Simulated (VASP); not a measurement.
GaAs:

```
Ga As
1.0
     0.00000    2.83308    2.83308
     2.83308    0.00000    2.83308
     2.83308    2.83308    0.00000
Ga As
1 1
Direct
  0.00000 0.00000 0.00000
  0.25000 0.25000 0.25000
```

Program: VASP 6.6.1. Alike in all runs: task single point; potentials or basis VASP PAW PBE potentials, release 64 (Ga_d, As); no spin polarisation; cell as given; smearing gaussian 0.01 eV. Hardware: 1 thread of Intel(R) Xeon(R) Platinum 8375C CPU @ 2.90GHz (Ice Lake) (shared host).

Question: Order these runs on this cell by their wall time, lowest first.
A. level PBE; k mesh 12 × 12 × 12; cutoff (eV) 500
B. level PBE; k mesh 8 × 8 × 8; cutoff (eV) 500
C. level HSE06; k mesh 4 × 4 × 4; cutoff (eV) 400; grid for exact exchange (PRECFOCK) Normal; screening parameter 0.2079 1/Å
D. level PBE; k mesh 16 × 16 × 16; cutoff (eV) 500

Answer: B (16 s), A (35 s), D (74 s), C (260 s).

Caveats: some runs use coarse meshes.
